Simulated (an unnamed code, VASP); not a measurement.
## Two plane-wave programs on Mo12CO

```
Mo O C
1.0
     5.42175    0.00000    0.00000
    -1.80725    5.11168    0.00000
     0.00000    0.00000   23.06312
Mo O C
12 1 1
Direct
  0.25000 0.25000 0.17344
  0.25000 0.75000 0.17344
  0.75000 0.25000 0.17344
  0.75000 0.75000 0.17344
  0.00000 0.00000 0.26694
  0.00000 0.50000 0.26694
  0.50000 0.00000 0.26694
  0.50000 0.50000 0.26694
  0.25000 0.25000 0.36045
  0.25000 0.75000 0.36045
  0.75000 0.25000 0.36045
  0.75000 0.75000 0.36045
  0.33333 0.41667 0.51654
  0.33333 0.41667 0.56641
```

Alike in both runs: task single point; functional PBE; dispersion D3(BJ); k mesh 5 × 5 × 1; occupations gaussian, width 0.1 eV; no spin polarisation.

|  | VASP | unnamed code |
| --- | --- | --- |
| version | VASP 6.6.1 | unnamed code |
| potentials or method | VASP PAW PBE potentials, release 64 (Mo_sv, O, C) | scalar-relativistic, plane waves, PAW |
| plane-wave cutoff (eV) | 520 | 420 |
| valence electrons in the cell | 178 | 178 |

```tsv
	VASP	unnamed code	unnamed code less VASP
gap on the k mesh at the Fermi level (eV)	none	none	-
rms of the force components (eV/Å)	0.155	0.332	+0.1766
```

Atom by atom the forces differ by 0.178 eV/Å (rms over components). A gap of «none» marks a metal or a gap that the smearing closes. One of these differences is far larger than is usual between the two programs; its cause wasn't traced.

Noted on VASP's run: the standard files for N, O and F lose accuracy on very short bonds.

How long it took:

- unnamed code: 57 s of wall time on 4 threads of an Arm Neoverse N1, started by `dft run input.yaml --threads 4 --pin off --max-ram 12288MiB --backend cpu --events-out ev --progress --plain --runs-dir out`.

Each time is that of a single run on a host shared with other jobs, which can slow it. A time includes anything else that the run computed. The unnamed code was a development build. These times show the scale of the cost.
